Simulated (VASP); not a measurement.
# BaO (Fm-3m) in VASP: notebook

Runs on BaO. Level: r2SCAN. Tasks: single point.

All numbers are computed with VASP 6.6.1; they aren't measurements. Logs are shortened: lines on timing, memory, paths and dates and some standing lists are left out, and cuts for length are marked.

**1. The cell of the first run**

Symmetry: Fm-3m, No. 225, cubic system. Conventional cell: a = 5.670 Å, b = 5.670 Å, c = 5.670 Å, α = 90.00°, β = 90.00°, γ = 90.00°. Ba (site symmetry m-3m) has 6 O at 2.84 Å within 3.7 Å. Within 3.7 Å of O (site symmetry m-3m) lie 6 Ba at 2.84 Å.

**2. Single point, r2SCAN (22.79 Å³/atom)**

Contents of POSCAR:

```
BaO
1.0
    0.0000000000      2.8352214564      2.8352214564
    2.8352214564      0.0000000000      2.8352214564
    2.8352214564      2.8352214564      0.0000000000
Ba O
1 1
Direct
    0.5000000000      0.5000000000      0.5000000000
    0.0000000000      0.0000000000      0.0000000000
```

Contents of INCAR.step1:

```
SYSTEM = BaO
  ALGO = Normal
  EDIFF = 1E-5
  ENCUT = 1480
  GGA = PE
  GGA_COMPAT = .FALSE.
  ISMEAR = 0
  LASPH = .TRUE.
  LCHARG = .FALSE.
  LREAL = .FALSE.
  LWAVE = .TRUE.
  NBANDS = 15
  NELM = 120
  PREC = Accurate
  SIGMA = 0.05
```

Contents of INCAR.step2:

```
SYSTEM = BaO
  ALGO = Normal
  EDIFF = 1E-6
  ENCUT = 1480
  GGA_COMPAT = .FALSE.
  ISIF = 2
  ISMEAR = 0
  ISTART = 1
  LASPH = .TRUE.
  LCHARG = .FALSE.
  LMIXTAU = .TRUE.
  LREAL = .FALSE.
  LWAVE = .FALSE.
  METAGGA = R2SCAN
  NBANDS = 15
  NELM = 120
  PREC = Accurate
  SIGMA = 0.05
```

Contents of KPOINTS:

```
k-points
0
G
  8 8 8
  0 0 0
```

Potentials or basis: VASP PAW PBE potentials, release 64 (Ba_sv, O_h).

Started as:

```
$ cat potpaw_PBE.64/Ba_sv/POTCAR potpaw_PBE.64/O_h/POTCAR > POTCAR
$ cp INCAR.step1 INCAR
$ mpirun -np 1 vasp_std > vasp.out
$ cp INCAR.step2 INCAR
$ mpirun -np 1 vasp_std > vasp.out
```

OUTCAR:

```text
SYSTEM = BaO
   EDIFF = 1E-6
   ENCUT = 1480
   ISIF = 2
   ISMEAR = 0
   ISTART = 1
   LASPH = .TRUE.
   LREAL = .FALSE.
   METAGGA = R2SCAN
   NELM = 120
   PREC = Accurate

 ion  position               nearest neighbor table
   1  0.500  0.500  0.500-   2 2.84   2 2.84   2 2.84   2 2.84   2 2.84   2 2.84
   2  0.000  0.000  0.000-   1 2.84   1 2.84   1 2.84   1 2.84   1 2.84   1 2.84

  LATTYP: Found a face centered cubic cell.
 ALAT       =     5.6704429128

  Lattice vectors:

 A1 = (   0.0000000000,   2.8352214564,   2.8352214564)
 A2 = (   2.8352214564,   0.0000000000,   2.8352214564)
 A3 = (   2.8352214564,   2.8352214564,   0.0000000000)

Analysis of symmetry for initial positions (statically):
=====================================================================
 Subroutine PRICEL returns:
 Original cell was already a primitive cell.

 Routine SETGRP: Setting up the symmetry group for a
 face centered cubic supercell.

 Subroutine GETGRP returns: Found 48 space group operations
 (whereof 48 operations were pure point group operations)
 out of a pool of 48 trial point group operations.

The static configuration has the point symmetry O_h .

Analysis of symmetry for dynamics (positions and initial velocities):
=====================================================================
 Subroutine PRICEL returns:
 Original cell was already a primitive cell.

 Routine SETGRP: Setting up the symmetry group for a
 face centered cubic supercell.

 Subroutine GETGRP returns: Found 48 space group operations
 (whereof 48 operations were pure point group operations)
 out of a pool of 48 trial point group operations.

The dynamic configuration has the point symmetry O_h .

 Subroutine INISYM returns: Found 48 space group operations
 (whereof 48 operations are pure point group operations),
 and found     1 'primitive' translations

----------------------------------------------------------------------------------------

                                     Primitive cell

  volume of cell :      45.5817

  direct lattice vectors                    reciprocal lattice vectors
     0.000000000  2.835221456  2.835221456    -0.176353067  0.176353067  0.176353067
     2.835221456  0.000000000  2.835221456     0.176353067 -0.176353067  0.176353067
     2.835221456  2.835221456  0.000000000     0.176353067  0.176353067 -0.176353067

  length of vectors
     4.009608636  4.009608636  4.009608636     0.305452472  0.305452472  0.305452472

  position of ions in fractional coordinates (direct lattice)
     0.500000000  0.500000000  0.500000000
     0.000000000  0.000000000  0.000000000

  ion indices of the primitive-cell ions
   primitive index   ion index
                 1           1
                 2           2

----------------------------------------------------------------------------------------

 KPOINTS: k-points

Automatic generation of k-mesh.
 Grid dimensions read from file:
 generate k-points for:    8    8    8

 Generating k-lattice:

  Cartesian coordinates                     Fractional coordinates (reciprocal lattice)
    -0.022044133  0.022044133  0.022044133     0.125000000  0.000000000  0.000000000
     0.022044133 -0.022044133  0.022044133     0.000000000  0.125000000  0.000000000
     0.022044133  0.022044133 -0.022044133     0.000000000  0.000000000  0.125000000

  Length of vectors
     0.038181559  0.038181559  0.038181559

  Shift w.r.t. Gamma in fractional coordinates (k-lattice)
     0.000000000  0.000000000  0.000000000

 Subroutine IBZKPT returns following result:
 ===========================================

 Found     29 irreducible k-points:

 Following reciprocal coordinates:
            Coordinates               Weight
  0.000000  0.000000  0.000000      1.000000
  0.125000  0.000000  0.000000      8.000000
  0.250000  0.000000  0.000000      8.000000
  0.375000  0.000000  0.000000      8.000000
  0.500000  0.000000  0.000000      4.000000
  0.125000  0.125000  0.000000      6.000000
[... 16 lines left out ...]
  0.500000  0.250000  0.125000     48.000000
 -0.375000  0.250000  0.125000     24.000000
 [... further k-points ...]
   k-points           NKPTS =     29   k-points in BZ     NKDIM =     29   number of bands    NBANDS=     15
   number of dos      NEDOS =    301   number of ions     NIONS =      2
   total plane-waves  NPLWV = 125000
   dimension x,y,z NGX =    50 NGY =   50 NGZ =   50
   dimension x,y,z NGXF=   100 NGYF=  100 NGZF=  100
   ions per type =               1   1
   NGX,Y,Z   is equivalent  to a cutoff of  20.73, 20.73, 20.73 a.u.
   NGXF,Y,Z  is equivalent  to a cutoff of  41.46, 41.46, 41.46 a.u.
 SYSTEM =  BaO
   PREC   = accura    normal or accurate (medium, high low for compatibility)
   ISTART =      1    job   : 0-new  1-cont  2-samecut
   ICHARG =      0    charge: 1-file 2-atom 10-const
   ISPIN  =      1    spin polarized calculation?
   LNONCOLLINEAR =      F non collinear calculations
   LSORBIT =      F    spin-orbit coupling
   LASPH  =      T    aspherical Exc in radial PAW
   ENCUT  = 1480.0 eV 108.78 Ry   10.43 a.u.  12.58 12.58 12.58*2*pi/ulx,y,z
   NELM   =    120;   NELMIN=  2; NELMDL=  0     # of ELM steps
   EDIFF  = 0.1E-05   stopping-criterion for ELM
   LREAL  =      F    real-space projection
   EDIFFG = 0.1E-04   stopping-criterion for IOM
   NSW    =      0    number of steps for IOM
   IBRION =     -1    ionic relax: 0-MD 1-quasi-New 2-CG
   NFREE  =      0    steps in history (QN), initial steepest desc. (CG)
   ISIF   =      2    stress and relaxation
   ISYM   =      2    0-nonsym 1-usesym 2-fastsym
   POTIM  = 0.5000    time-step for ionic-motion
   TEBEG  =    0.0;   TEEND  =   0.0 temperature during run
   PSTRESS=    0.0 pullay stress
   NELECT =      16.0000    total number of electrons
   NUPDOWN=      -1.0000    fix difference up-down
   EMIN   =  10.00;   EMAX   =-10.00  energy-range for DOS
   EFERMI =   0.00;   METHOD = LEGACY
   ISMEAR =     0;   SIGMA  =   0.05  broadening in eV -4-tet -1-fermi 0-gaus
   EFERMI_NEDOS =   21; number of points for ismear=-14 and -15
   IALGO  =     38    algorithm
   IMIX   =      4    mixing-type and parameters
     AMIX     =   0.40;   BMIX     =  1.00
     AMIX_MAG =   1.60;   BMIX_MAG =  1.00
  volume/ion in A,a.u.               =      22.79       153.80
  Fermi-wavevector in a.u.,A,eV,Ry     =   1.154829  2.182311 18.145151  1.333631
  Thomas-Fermi vector in A             =   2.291463
   LORBIT       =      0    0 simple, 1 ext, 2 COOP (PROOUT), +10 PAW based schemes
   METAGGA = R2SCAN    functional components
   LHFCALC =     F    Hartree Fock is set to
   AEXX    =    0.0000 exact exchange contribution
   IVDW    =     0    specifies the selected vdW correction
   LEPSILON=     F    determine dielectric tensor
   LRPA    =     F    only Hartree local field effects (RPA)
 non-spin polarized calculation
 Gauss-broadening in eV      SIGMA  =   0.05
  energy-cutoff  :     1480.00
  volume of cell :       45.58
 maximum number of plane-waves:      5961
   NGX = 25   NGY = 25   NGZ = 25

 number of electron      16.0000000 magnetization

 Free energy of the ion-electron system (eV)
  ---------------------------------------------------
  ext. energy  EPLUGINS =         0.00000000
  ---------------------------------------------------
  free energy    TOTEN  =       -37.81815206 eV

  energy without entropy =      -37.81815206  energy(sigma->0) =      -37.81815206

 E-fermi :   1.6110     XC(G=0):  -9.8212

 val. band max:        1.3486554125   @ k =   0.5000   0.5000   0.0000
 cond. band min:       3.8733874487   @ k =   0.5000   0.5000   0.0000
 fundamental gap:      2.5247320361
 Fermi energy:         1.6110273850

 k-point     1 :       0.0000    0.0000    0.0000
  band No.  band energies     occupation
      1     -25.3474      2.00000
      2     -14.4290      2.00000
      3      -9.5544      2.00000
      4      -9.5544      2.00000
      5      -9.5544      2.00000
      6       1.1533      2.00000
      7       1.1533      2.00000
      8       1.1533      2.00000
      9       5.1650      0.00000
     10       6.4976      0.00000
     11       6.4976      0.00000
     12       6.4976      0.00000
     13       8.7661      0.00000
     14       8.7661      0.00000
     15      11.6443      0.00000

 k-point     2 :       0.1250    0.0000    0.0000
  band No.  band energies     occupation
      1     -25.3193      2.00000
      2     -14.5063      2.00000
      3      -9.5934      2.00000
      4      -9.5697      2.00000
      5      -9.5697      2.00000
      6       0.8535      2.00000
      7       0.9818      2.00000
      8       0.9818      2.00000
      9       5.7644      0.00000
     10       6.3616      0.00000
     11       6.7701      0.00000
     12       6.7701      0.00000
     13       9.1239      0.00000
     14       9.1239      0.00000
     15      12.5629      0.00000

 k-point     3 :       0.2500    0.0000    0.0000
  band No.  band energies     occupation
      1     -25.2504      2.00000
      2     -14.6942      2.00000
      3      -9.6822      2.00000
      4      -9.6060      2.00000
      5      -9.6060      2.00000
      6       0.2822      2.00000
      7       0.6100      2.00000
      8       0.6100      2.00000
      9       6.2023      0.00000
     10       7.3031      0.00000
     11       7.5040      0.00000
     12       7.5040      0.00000
     13      10.0252      0.00000
     14      10.0252      0.00000
     15      14.5249      0.00000

 k-point     4 :       0.3750    0.0000    0.0000
  band No.  band energies     occupation
      1     -25.1796      2.00000
      2     -14.8837      2.00000
      3      -9.7639      2.00000
      4      -9.6413      2.00000
      5      -9.6413      2.00000
      6      -0.1809      2.00000
      7       0.2831      2.00000
      8       0.2831      2.00000
      9       6.4204      0.00000
     10       8.3804      0.00000
     11       8.3804      0.00000
     12       8.8868      0.00000
     13      11.1779      0.00000
     14      11.1779      0.00000
     15      15.3385      0.00000
[... 307 lines left out ...]
 k-point    22 :       0.3750    0.2500    0.1250
  band No.  band energies     occupation
      1     -25.2009      2.00000
      2     -14.7206      2.00000
      3      -9.8912      2.00000
      4      -9.7802      2.00000
      5      -9.6740      2.00000
      6       0.1428      2.00000
      7       0.5808      2.00000
      8       1.0780      2.00000
      9       5.4435      0.00000
     10       7.2845      0.00000
     11       8.3258      0.00000
     12       8.6390      0.00000
     13      10.2713      0.00000
     14      10.8963      0.00000
     15      15.9146      0.00000

 k-point    23 :       0.5000    0.2500    0.1250
  band No.  band energies     occupation
      1     -25.1452      2.00000
      2     -14.8024      2.00000
      3     -10.0446      2.00000
      4      -9.9575      2.00000
      5      -9.6688      2.00000
      6       0.1493      2.00000
      7       0.3970      2.00000
      8       0.9238      2.00000
      9       5.8945      0.00000
     10       7.6034      0.00000
     11       8.9949      0.00000
     12       9.1222      0.00000
     13      11.1034      0.00000
     14      12.4231      0.00000
     15      14.4761      0.00000

 k-point    24 :      -0.3750    0.2500    0.1250
  band No.  band energies     occupation
      1     -25.1218      2.00000
      2     -14.8367      2.00000
      3     -10.0838      2.00000
      4     -10.0533      2.00000
      5      -9.6661      2.00000
      6       0.0740      2.00000
      7       0.5868      2.00000
      8       0.6580      2.00000
      9       6.5385      0.00000
     10       7.1435      0.00000
     11       9.4102      0.00000
     12       9.4691      0.00000
     13      11.6147      0.00000
     14      13.2275      0.00000
     15      13.7891      0.00000

 [... further k-points ...]

------------------------ aborting loop because EDIFF is reached ----------------------------------------

  FORCE on cell =-STRESS in cart. coord.  units (eV):
  Direction    XX          YY          ZZ          XY          YZ          ZX
  --------------------------------------------------------------------------------------
  -------------------------------------------------------------------------------------
  Total       -0.9004087     -0.9004087     -0.9004087     -0.0000000     -0.0000000      0.0000000
  in kB      -31.6489501    -31.6489501    -31.6489501     -0.0000000     -0.0000000      0.0000000
  external PRESSURE =     -31.6489501 kB  Pullay stress =       0.0000000 kB

 VOLUME and BASIS-vectors are now :
 -----------------------------------------------------------------------------
  energy-cutoff  :     1480.00
  volume of cell :       45.58
      direct lattice vectors                 reciprocal lattice vectors
     0.000000000  2.835221456  2.835221456    -0.176353067  0.176353067  0.176353067
     2.835221456  0.000000000  2.835221456     0.176353067 -0.176353067  0.176353067
     2.835221456  2.835221456  0.000000000     0.176353067  0.176353067 -0.176353067

 POSITION                                       TOTAL-FORCE (eV/Angst)
 -----------------------------------------------------------------------------------
      2.83522      2.83522      2.83522         0.000000      0.000000      0.000000
      0.00000      0.00000      0.00000         0.000000     -0.000000     -0.000000
 -----------------------------------------------------------------------------------
    total drift:                                0.000000     -0.000000     -0.000000

  FREE ENERGIE OF THE ION-ELECTRON SYSTEM (eV)
  ---------------------------------------------------
  free  energy   TOTEN  =       -37.8181520600 eV

  energy  without entropy=      -37.8181520600  energy(sigma->0) =      -37.81815206
```

It took 4.6 min on 1 thread of Intel Xeon Platinum 8375C at 2.90GHz (Ice Lake), shared host; peak memory 0.46 GiB.

What came out:

```
Free energy            : -37.8182 eV
Pressure               : -3.2 GPa
Band gap on the k mesh : 2.52 eV
```

Levels at points of the mesh, in eV from the valence-band top:
| k point | band 6 | band 7 | band 8 | band 9 | band 10 | band 11 |
| --- | --- | --- | --- | --- | --- | --- |
| (0.00, 0.00, 0.00) | -0.20 | -0.20 | -0.20 | 3.82 | 5.15 | 5.15 |
| (0.50, 0.00, 0.00) | -1.70 | -1.19 | -1.19 | 5.23 | 7.45 | 7.45 |
| (0.50, 0.50, 0.00) | -0.07 | -0.07 | 0.00 | 2.52 | 6.29 | 9.23 |

Caveat: the cell stands under tension; the PAW data sets were made with another functional, which shifts forces and pressure a little; spin-orbit coupling is left out, which moves the levels of the heavy elements. A k mesh can miss the band edges.

(Continued in part 2 of 2.)
